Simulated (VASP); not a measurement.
A run of VASP 6.6.1 is set up as follows.

Contents of INCAR:

```
ALGO = Normal
EDIFF = 1E-6
ENCUT = 520
GGA = PE
ISIF = 2
ISMEAR = 0
IVDW = 12
LASPH = T
LCHARG = F
LREAL = Auto
LWAVE = F
NBANDS = 78
NELECT = 120.0
NELM = 100
PREC = Accurate
SIGMA = 0.02
```

Contents of KPOINTS:

```
k-points
0
Gamma
  3 3 3
```

The input POSCAR:

```
Si8NO14
1.0
   -4.1246000000     -4.1246000000      0.0000000000
    4.1246000000     -4.1246000000      0.0000000000
    0.0000000000      0.0000000000      5.2948000000
Si O N
8 14 1
Direct
    0.4997394899      0.4969845561     -0.0004621515
   -0.0004378606      0.4947687048      0.2505656493
    0.4997154876      0.4969809194      0.5016174360
    0.0000829171      0.5589138341      0.7505716930
   -0.0013837705     -0.0063939534      0.0252264486
    0.4994738884      0.0010529506      0.2506021002
   -0.0015337245     -0.0063972264      0.4759513107
    0.4983248073     -0.0021239635      0.7505834026
    0.1899963633      0.4942164089     -0.0087230868
   -0.0009672453      0.1984787616      0.2505762257
    0.8096071134      0.4942691413     -0.0092313213
   -0.0008427484      0.7928441546      0.2505692377
    0.1899893323      0.4942115599      0.5098489084
    0.8096000824      0.4942645347      0.5103548765
    0.6949809679      0.0037539398      0.0080894462
    0.5000933424      0.6916670707      0.2505979452
    0.3037927314      0.0039988120      0.0089544459
    0.5002120206      0.3076609853      0.2506007781
    0.6949012025      0.0037638801      0.4930817028
    0.4994038210      0.6946278427      0.7505754703
    0.3037886098      0.0039956602      0.4922497545
    0.4994509771      0.3013643747      0.7505709375
    0.0009896717      0.8818399360      0.7505922792
```

Potentials or basis: VASP PAW PBE potentials, release 64 (Si, O, N).

Command:

```console
$ cat potpaw_PBE.64/Si/POTCAR potpaw_PBE.64/O/POTCAR potpaw_PBE.64/N/POTCAR > POTCAR
$ mpirun -np 1 vasp_std > vasp.out
```

(1) Estimate the dispersion energy per atom.

(2) Predict the largest force.

Results:

(1) -0.250 eV.

(2) 5.021 eV/Å.

Caveat: the cell carries a net charge on a neutralising background, which shifts energy and pressure.

Run time: the PBE+D3(BJ) single point behind this (23 atoms in its input) took 6.2 min on one MPI rank of virtual AMD Turin. The host was shared with other jobs, which can slow a run.
